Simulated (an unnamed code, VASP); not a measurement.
**Two plane-wave programs on CoO**

```
CELL_PARAMETERS angstrom
1.43541 0.82873 2.34405
-1.43541 0.82873 2.34405
0.00000 -1.65746 2.34405
ATOMIC_POSITIONS crystal
Co 0.00000 0.00000 0.00000
O 0.50000 0.50000 0.50000
```

Alike in both runs: functional r2SCAN; k mesh 12 × 12 × 12; occupations gaussian, width 0.02 eV; no spin polarisation.

The unnamed code relaxed the structure, and its values are those at the end. VASP's run is a single point on that final structure, the one shown.

|  | VASP | unnamed code |
| --- | --- | --- |
| version | VASP 6.6.1 | unnamed code |
| potentials or method | VASP PAW PBE potentials, release 64 (Co_sv, O) | scalar-relativistic, plane waves, PAW |
| plane-wave cutoff (eV) | 770 | 500 |
| valence electrons in the cell | 23 | 23 |

|  | VASP | unnamed code | unnamed code less VASP |
| --- | --- | --- | --- |
| gap on the k mesh at the Fermi level (eV) | none | none | - |
| pressure (GPa) | -0.8 | 0.0 | +0.78 |

VASP's potentials were made for PBE, not for r2SCAN. A gap of «none» marks a metal or a gap that the smearing closes.

Cost of the runs:

|  | unnamed code | VASP |
| --- | --- | --- |
| wall time | 82 s | not given |
| run on | 1 thread | 1 core |
| processor | Intel Xeon at 2.5 GHz (Skylake/Cascade Lake) | Intel Xeon Platinum 8259CL (Skylake/Cascade Lake) |
| launch command | `dft run input.yaml --threads 1 --pin off --max-ram 2560MiB --backend cpu --events-out ev --progress --plain --runs-dir out` | `mpirun -np 1 vasp_std > vasp.out` |

Each time is that of a single run on a host shared with other jobs, which can slow it. The unnamed code's time covers its whole relaxation, of 6 steps. The unnamed code was a development build.
